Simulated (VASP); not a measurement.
## Y: single point with PBEsol

Crystal: Y.

```xyz
2
Lattice="0.0000 3.3730 3.3730 3.3730 0.0000 3.3730 3.3730 3.3730 0.0000" Properties=species:S:1:pos:R:3 pbc="T T T"
Y     0.0000    0.0000    0.0000
Y     1.6865    1.6865    1.6865
```

This isn't the form of Y at room conditions, which is hcp.

* Program: VASP 6.6.1
* Task: single point
* Functional: PBEsol
* Potentials or basis: VASP PAW PBE potentials, release 64 (Y_sv)
* Cutoff: 500 eV
* k mesh: 6 × 6 × 6
* Occupations: fermi-dirac, width 0.05 eV
* Spin: no spin polarisation

* Pressure: 0.0 GPa
* Band gap on the k mesh: zero (bands 11 and 12 overlap by 0.47 eV)

Levels at points of the mesh, in eV from the Fermi level:
```tsv
k point	band 7	band 8	band 9	band 10	band 11	band 12	band 13	band 14	band 15	band 16
(0.00, 0.00, 0.00)	-22.56	-22.56	-3.77	-0.16	-0.16	0.56	0.56	0.56	2.28	2.28
(0.50, 0.00, 0.00)	-22.45	-22.45	-1.60	-0.74	-0.14	-0.14	0.53	0.53	0.84	3.30
(0.50, 0.50, 0.00)	-22.34	-22.34	-1.19	-1.19	0.22	0.22	0.62	0.62	2.16	2.16
```

Run time: 26 s on 1 thread of Intel Xeon 8481C, with other jobs on the host, peak memory 0.21 GiB.

Caveat: the PAW data sets were made with another functional, which shifts forces and pressure a little.
